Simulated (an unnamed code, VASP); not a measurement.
SnCl3 in VASP and in the unnamed code

```
CELL_PARAMETERS angstrom
4.54932 0.00000 0.00000
0.00000 4.54932 0.00000
0.00000 0.00000 4.54932
ATOMIC_POSITIONS crystal
Sn 0.00000 0.00000 0.00000
Cl 0.00000 0.50000 0.50000
Cl 0.50000 0.00000 0.50000
Cl 0.50000 0.50000 0.00000
```

Alike in both runs: functional PBE; k mesh 10 × 10 × 10; occupations gaussian, width 0.1 eV; no spin polarisation.

The unnamed code relaxed the structure, and its values are those at the end. VASP's run is a single point on that final structure, the one shown.

```csv
,VASP,unnamed code
version,VASP 6.6.1,unnamed code
potentials or method,"VASP PAW PBE potentials, release 64 (Sn_d, Cl)","scalar-relativistic, plane waves, PAW"
plane-wave cutoff (eV),520,420
valence electrons in the cell,35,35
```

|  | VASP | unnamed code | unnamed code less VASP |
| --- | --- | --- | --- |
| gap on the k mesh at the Fermi level (eV) | none | none | - |
| pressure (GPa) | -0.1 | 0.0 | +0.09 |

A gap of «none» marks a metal or a gap that the smearing closes. With one functional, cell and mesh, what is left measures potentials, basis and numerics.

How long it took:

|  | VASP | unnamed code |
| --- | --- | --- |
| wall time | not given | 34 s |
| run on | 1 core | 1 thread |
| processor | AMD EPYC 7R43 (Zen 3) | Arm Neoverse V1 |
| launch command | `mpirun -np 1 vasp_std > vasp.out` | `dft run input.yaml --threads 1 --pin off --max-ram 2560MiB --backend cpu --events-out ev --progress --plain --runs-dir out` |

Each time is that of a single run on a host shared with other jobs, which can slow it. The unnamed code's time covers its whole relaxation, of 5 steps. The unnamed code was a development build.
